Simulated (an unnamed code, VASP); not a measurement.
Hf2SnTe6: VASP beside the unnamed code

```
CELL_PARAMETERS angstrom
-3.52979 6.11377 0.00000
-7.05957 0.00000 0.00000
-3.52979 2.03792 7.09942
ATOMIC_POSITIONS crystal
Hf 0.66664 0.66664 0.00007
Hf 0.33336 0.33336 0.99993
Sn 0.00000 0.00000 0.00000
Te 0.08348 0.73115 0.75003
Te 0.73115 0.43534 0.75003
Te 0.43534 0.08348 0.75003
Te 0.56466 0.91652 0.24998
Te 0.26885 0.56466 0.24998
Te 0.91652 0.26885 0.24998
```

Alike in both runs: task single point; functional PBE; k mesh 6 × 6 × 6; occupations gaussian, width 0.2 eV; no spin polarisation.

```csv
,VASP,unnamed code
version,VASP 6.6.1,unnamed code
potentials or method,"VASP PAW PBE potentials, release 64 (Hf_pv, Sn_d, Te)","scalar-relativistic, plane waves, PAW"
plane-wave cutoff (eV),520,420
valence electrons in the cell,70,162
```

The unnamed code gave:

```
gap on the k mesh at the Fermi level (eV) : none
pressure (GPa)                            : 0.0
rms of the force components (eV/Å)        : 0.006
```

Problem. Estimate VASP's values.

Solution. gap on the k mesh at the Fermi level (eV): none; pressure (GPa): -0.1; rms of the force components (eV/Å): 0.015.

Atom by atom the forces differ by 0.010 eV/Å (rms over components). A gap of «none» marks a metal or a gap that the smearing closes. VASP's potentials hold 70 valence electrons a cell and the unnamed code's 162, so a difference there can come from the potentials and not from the codes.

Spin-orbit coupling is off throughout.

Cost of the runs:

- unnamed code: 6 s of wall time on 4 threads of an AMD EPYC 9R45 (Zen 5), started by `dft run input.yaml --threads 4 --pin off --max-ram 8192MiB --backend cpu --events-out ev --progress --plain --runs-dir out`.

Each time is that of a single run on a shared host, so it is rough. A time includes anything else that the run computed. The unnamed code was a development build.
